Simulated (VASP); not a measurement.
# Hg (Im-3m) in VASP: single point with LDA

Aim: the single point of Hg with LDA.

All numbers are computed with VASP 6.6.1; they aren't measurements. Logs are shortened: lines on timing, memory, paths and dates and some standing lists are left out, and cuts for length are marked.

## (1) The cell of the first run

The structure is cubic, space group Im-3m (No. 229). The conventional cell has a = 3.286 Å, b = 3.286 Å, c = 3.286 Å, α = 90.00°, β = 90.00°, γ = 90.00°. Hg (site symmetry m-3m) has 14 Hg at 2.85 to 3.29 Å within 3.7 Å.

## (2) Single point, LDA (17.75 Å³/atom)

Input file INCAR:

```
ALGO = Normal
EDIFF = 1E-6
ENCUT = 500
GGA = CA
GGA_COMPAT = False
ISIF = 2
ISMEAR = -1
LASPH = True
LCHARG = True
LELF = True
LREAL = False
LVHAR = True
LWAVE = False
NBANDS = 12
NELM = 120
PREC = Accurate
SIGMA = 0.05
```

Input file KPOINTS:

```
k-points
0
Gamma
  16 16 16
```

Input file POSCAR:

```
Hg
1.0
   -1.6431608007      1.6431608007      1.6431608007
    1.6431608007     -1.6431608007      1.6431608007
    1.6431608007      1.6431608007     -1.6431608007
Hg
1
Direct
    0.0000000000      0.0000000000      0.0000000000
```

Potentials or basis: VASP PAW LDA potentials, release 64 (Hg).

The run is started by

```
$ cat potpaw_LDA.64/Hg/POTCAR > POTCAR
$ mpirun -np 1 vasp_std > vasp.out
```

OUTCAR:

```text
EDIFF = 1E-6
   ENCUT = 500
   GGA = CA
   ISIF = 2
   ISMEAR = -1
   LASPH = True
   LREAL = False
   NELM = 120
   PREC = Accurate

 ion  position               nearest neighbor table
   1  0.000  0.000  0.000-

  LATTYP: Found a body centered cubic cell.
 ALAT       =     3.2863216014

  Lattice vectors:

 A1 = (  -1.6431608007,   1.6431608007,   1.6431608007)
 A2 = (   1.6431608007,  -1.6431608007,   1.6431608007)
 A3 = (   1.6431608007,   1.6431608007,  -1.6431608007)

Analysis of symmetry for initial positions (statically):
=====================================================================
 Subroutine PRICEL returns:
 Original cell was already a primitive cell.

 Routine SETGRP: Setting up the symmetry group for a
 body centered cubic supercell.

 Subroutine GETGRP returns: Found 48 space group operations
 (whereof 48 operations were pure point group operations)
 out of a pool of 48 trial point group operations.

The static configuration has the point symmetry O_h .

Analysis of symmetry for dynamics (positions and initial velocities):
=====================================================================
 Subroutine PRICEL returns:
 Original cell was already a primitive cell.

 Routine SETGRP: Setting up the symmetry group for a
 body centered cubic supercell.

 Subroutine GETGRP returns: Found 48 space group operations
 (whereof 48 operations were pure point group operations)
 out of a pool of 48 trial point group operations.

The dynamic configuration has the point symmetry O_h .

 Subroutine INISYM returns: Found 48 space group operations
 (whereof 48 operations are pure point group operations),
 and found     1 'primitive' translations

----------------------------------------------------------------------------------------

                                     Primitive cell

  volume of cell :      17.7460

  direct lattice vectors                    reciprocal lattice vectors
    -1.643160801  1.643160801  1.643160801     0.000000000  0.304291582  0.304291582
     1.643160801 -1.643160801  1.643160801     0.304291582  0.000000000  0.304291582
     1.643160801  1.643160801 -1.643160801     0.304291582  0.304291582  0.000000000

  length of vectors
     2.846037992  2.846037992  2.846037992     0.430333283  0.430333283  0.430333283

  position of ions in fractional coordinates (direct lattice)
     0.000000000  0.000000000  0.000000000

  ion indices of the primitive-cell ions
   primitive index   ion index
                 1           1

----------------------------------------------------------------------------------------

 KPOINTS: k-points

Automatic generation of k-mesh.
 Grid dimensions read from file:
 generate k-points for:   16   16   16

 Generating k-lattice:

  Cartesian coordinates                     Fractional coordinates (reciprocal lattice)
     0.000000000  0.019018224  0.019018224     0.062500000  0.000000000  0.000000000
     0.019018224  0.000000000  0.019018224     0.000000000  0.062500000  0.000000000
     0.019018224  0.019018224  0.000000000     0.000000000  0.000000000  0.062500000

  Length of vectors
     0.026895830  0.026895830  0.026895830

  Shift w.r.t. Gamma in fractional coordinates (k-lattice)
     0.000000000  0.000000000  0.000000000

 Subroutine IBZKPT returns following result:
 ===========================================

 Found    145 irreducible k-points:

 Following reciprocal coordinates:
            Coordinates               Weight
  0.000000  0.000000  0.000000      1.000000
  0.062500  0.000000  0.000000     12.000000
  0.125000  0.000000  0.000000     12.000000
  0.187500  0.000000  0.000000     12.000000
  0.250000  0.000000  0.000000     12.000000
  0.312500  0.000000  0.000000     12.000000
[... 16 lines left out ...]
  0.187500  0.187500  0.000000     24.000000
  0.250000  0.187500  0.000000     48.000000
 [... further k-points ...]
   k-points           NKPTS =    145   k-points in BZ     NKDIM =    145   number of bands    NBANDS=     12
   number of dos      NEDOS =    301   number of ions     NIONS =      1
   total plane-waves  NPLWV =  13824
   dimension x,y,z NGX =    24 NGY =   24 NGZ =   24
   dimension x,y,z NGXF=    48 NGYF=   48 NGZF=   48
   ions per type =               1
   NGX,Y,Z   is equivalent  to a cutoff of  14.02, 14.02, 14.02 a.u.
   NGXF,Y,Z  is equivalent  to a cutoff of  28.04, 28.04, 28.04 a.u.
 SYSTEM =  unknown system
   PREC   = accura    normal or accurate (medium, high low for compatibility)
   ISTART =      0    job   : 0-new  1-cont  2-samecut
   ICHARG =      2    charge: 1-file 2-atom 10-const
   ISPIN  =      1    spin polarized calculation?
   LNONCOLLINEAR =      F non collinear calculations
   LSORBIT =      F    spin-orbit coupling
   LASPH  =      T    aspherical Exc in radial PAW
   ENCUT  =  500.0 eV  36.75 Ry    6.06 a.u.   5.19  5.19  5.19*2*pi/ulx,y,z
   NELM   =    120;   NELMIN=  2; NELMDL= -5     # of ELM steps
   EDIFF  = 0.1E-05   stopping-criterion for ELM
   LREAL  =      F    real-space projection
   EDIFFG = 0.1E-04   stopping-criterion for IOM
   NSW    =      0    number of steps for IOM
   IBRION =     -1    ionic relax: 0-MD 1-quasi-New 2-CG
   NFREE  =      0    steps in history (QN), initial steepest desc. (CG)
   ISIF   =      2    stress and relaxation
   ISYM   =      2    0-nonsym 1-usesym 2-fastsym
   POTIM  = 0.5000    time-step for ionic-motion
   TEBEG  =    0.0;   TEEND  =   0.0 temperature during run
   PSTRESS=    0.0 pullay stress
   NELECT =      12.0000    total number of electrons
   NUPDOWN=      -1.0000    fix difference up-down
   EMIN   =  10.00;   EMAX   =-10.00  energy-range for DOS
   EFERMI =   0.00;   METHOD = LEGACY
   ISMEAR =    -1;   SIGMA  =   0.05  broadening in eV -4-tet -1-fermi 0-gaus
   EFERMI_NEDOS =   21; number of points for ismear=-14 and -15
   IALGO  =     38    algorithm
   IMIX   =      4    mixing-type and parameters
     AMIX     =   0.40;   BMIX     =  1.00
     AMIX_MAG =   1.60;   BMIX_MAG =  1.00
  volume/ion in A,a.u.               =      17.75       119.76
  Fermi-wavevector in a.u.,A,eV,Ry     =   1.436929  2.715401 28.092816  2.064764
  Thomas-Fermi vector in A             =   2.556063
   LORBIT       =      0    0 simple, 1 ext, 2 COOP (PROOUT), +10 PAW based schemes
   GGA     = CA    functional components
   LHFCALC =     F    Hartree Fock is set to
   AEXX    =    0.0000 exact exchange contribution
   IVDW    =     0    specifies the selected vdW correction
   LEPSILON=     F    determine dielectric tensor
   LRPA    =     F    only Hartree local field effects (RPA)
 non-spin polarized calculation
  energy-cutoff  :      500.00
  volume of cell :       17.75
 maximum number of plane-waves:       466
 NGX is ok and might be reduce to    24

 number of electron      12.0000002 magnetization

 Free energy of the ion-electron system (eV)
  ---------------------------------------------------
  ext. energy  EPLUGINS =         0.00000000
  ---------------------------------------------------
  free energy    TOTEN  =        -0.60857352 eV

  energy without entropy =       -0.60579246  energy(sigma->0) =       -0.60718299

 E-fermi :   5.6197     XC(G=0): -12.7717

 val. band max:        5.5184096184   @ k =   0.4375   0.0625   0.0000
 cond. band min:       5.6467353332   @ k =   0.5000   0.5000   0.2500
 fundamental gap:      0.1283257148
 Fermi energy:         5.6196882327

 k-point     1 :       0.0000    0.0000    0.0000
  band No.  band energies     occupation
      1      -6.4959      2.00000
      2      -3.0373      2.00000
      3      -3.0373      2.00000
      4      -3.0373      2.00000
      5      -1.4855      2.00000
      6      -1.4855      2.00000
      7      21.2376      0.00000
      8      21.2376      0.00000
      9      21.2376      0.00000
     10      26.0353      0.00000
     11      26.0353      0.00000
     12      26.0353      0.00000

 k-point     2 :       0.0625    0.0000    0.0000
  band No.  band energies     occupation
      1      -6.3598      2.00000
      2      -3.0713      2.00000
      3      -3.0290      2.00000
      4      -2.9528      2.00000
      5      -1.5244      2.00000
      6      -1.4832      2.00000
      7      20.9756      0.00000
      8      21.2092      0.00000
      9      21.3546      0.00000
     10      24.6919      0.00000
     11      24.9739      0.00000
     12      25.4209      0.00000

 k-point     3 :       0.1250    0.0000    0.0000
  band No.  band energies     occupation
      1      -5.9683      2.00000
      2      -3.1667      2.00000
      3      -3.0007      2.00000
      4      -2.7060      2.00000
      5      -1.6164      2.00000
      6      -1.4757      2.00000
      7      19.6776      0.00000
      8      20.8424      0.00000
      9      21.6848      0.00000
     10      23.2543      0.00000
     11      23.9968      0.00000
     12      24.1435      0.00000
[... 286 lines left out ...]
 k-point    23 :       0.1875    0.1875    0.0000
  band No.  band energies     occupation
      1      -4.1763      2.00000
      2      -3.3066      2.00000
      3      -3.0420      2.00000
      4      -1.8124      2.00000
      5      -1.3479      2.00000
      6      -0.3147      2.00000
      7      12.5665      0.00000
      8      14.6535      0.00000
      9      18.3111      0.00000
     10      22.8864      0.00000
     11      25.7259      0.00000
     12      27.8280      0.00000

 k-point    24 :       0.2500    0.1875    0.0000
  band No.  band energies     occupation
      1      -4.1051      2.00000
      2      -3.4294      2.00000
      3      -2.6122      2.00000
      4      -1.7453      2.00000
      5      -1.2862      2.00000
      6       0.8423      2.00000
      7      10.3354      0.00000
      8      13.3659      0.00000
      9      17.5962      0.00000
     10      23.2454      0.00000
     11      26.1295      0.00000
     12      28.5486      0.00000

 [... further k-points ...]

------------------------ aborting loop because EDIFF is reached ----------------------------------------

  FORCE on cell =-STRESS in cart. coord.  units (eV):
  Direction    XX          YY          ZZ          XY          YZ          ZX
  --------------------------------------------------------------------------------------
  -------------------------------------------------------------------------------------
  Total        3.1727544      3.1727544      3.1727544      0.0000000     -0.0000000      0.0000000
  in kB      286.4486921    286.4486921    286.4486921      0.0000000     -0.0000000      0.0000000
  external PRESSURE =     286.4486921 kB  Pullay stress =       0.0000000 kB

 VOLUME and BASIS-vectors are now :
 -----------------------------------------------------------------------------
  energy-cutoff  :      500.00
  volume of cell :       17.75
      direct lattice vectors                 reciprocal lattice vectors
    -1.643160801  1.643160801  1.643160801     0.000000000  0.304291582  0.304291582
     1.643160801 -1.643160801  1.643160801     0.304291582  0.000000000  0.304291582
     1.643160801  1.643160801 -1.643160801     0.304291582  0.304291582  0.000000000

 POSITION                                       TOTAL-FORCE (eV/Angst)
 -----------------------------------------------------------------------------------
      0.00000      0.00000      0.00000         0.000000     -0.000000      0.000000
 -----------------------------------------------------------------------------------
    total drift:                               -0.000000      0.000000      0.000000

  FREE ENERGIE OF THE ION-ELECTRON SYSTEM (eV)
  ---------------------------------------------------
  free  energy   TOTEN  =        -0.6085735236 eV

  energy  without entropy=       -0.6057924553  energy(sigma->0) =       -0.60718299
```

Wall time 15 s (1 thread of Intel Xeon 8481C, shared host); peak memory 0.15 GiB.

What came out:

```
Free energy            : -0.6086 eV
Pressure               : 28.6 GPa
Band gap on the k mesh : zero (bands 6 and 7 overlap by 4.22 eV)
```

Levels at points of the mesh, in eV from the Fermi level:
```csv
k point,band 4,band 5,band 6,band 7,band 8,band 9
"(0.00, 0.00, 0.00)",-8.66,-7.11,-7.11,15.62,15.62,15.62
"(0.50, 0.00, 0.00)",-6.98,-5.93,-3.07,-0.59,10.56,10.98
"(0.50, 0.50, 0.50)",-6.22,-6.22,3.61,3.61,3.61,5.57
```

Caveat: the cell stands under pressure; spin-orbit coupling is left out, which moves the levels of the heavy elements.

The gap in the log of VASP goes by the Fermi energy; the results here count the filled bands.